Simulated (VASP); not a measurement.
# SiTe3: single point with PBE

SiTe3:

```
CELL_PARAMETERS angstrom
4.70615 0.00000 0.00000
0.00000 4.70615 0.00000
0.00000 0.00000 4.70615
ATOMIC_POSITIONS crystal
Si 0.00000 0.00000 0.00000
Te 0.00000 0.50000 0.50000
Te 0.50000 0.00000 0.50000
Te 0.50000 0.50000 0.00000
```

| Quantity | Value |
| --- | --- |
| Program | VASP 6.6.1 |
| Task | single point |
| Functional | PBE |
| Potentials or basis | VASP PAW PBE potentials, release 64 (Si, Te) |
| Cutoff | 500 eV |
| k mesh | 10 × 10 × 10 |
| Occupations | gaussian, width 0.1 eV |
| Spin | no spin polarisation |

| Item | Value |
| --- | --- |
| Pressure | -0.1 GPa |
| Band gap on the k mesh | zero (bands 11 and 12 overlap by 2.79 eV) |

Levels at points of the mesh, in eV from the Fermi level:
| k point | band 8 | band 9 | band 10 | band 11 | band 12 | band 13 | band 14 | band 15 |
| --- | --- | --- | --- | --- | --- | --- | --- | --- |
| (0.00, 0.00, 0.00) | -0.70 | -0.70 | -0.70 | 0.08 | 0.08 | 0.08 | 3.88 | 3.88 |
| (0.50, 0.00, 0.00) | -3.23 | -2.24 | -1.98 | -0.28 | 0.33 | 0.77 | 0.77 | 1.88 |
| (0.50, 0.50, 0.00) | -2.77 | -2.48 | -2.34 | -2.34 | -0.62 | 1.79 | 1.93 | 2.88 |
| (0.50, 0.50, 0.50) | -5.93 | 1.96 | 1.96 | 2.16 | 2.16 | 2.16 | 3.32 | 3.32 |

It took 56 s on 1 thread of Intel Xeon 8481C, with other jobs on the host, peak memory 0.26 GiB.

Caveat: spin-orbit coupling is left out, which moves the levels of the heavy elements.
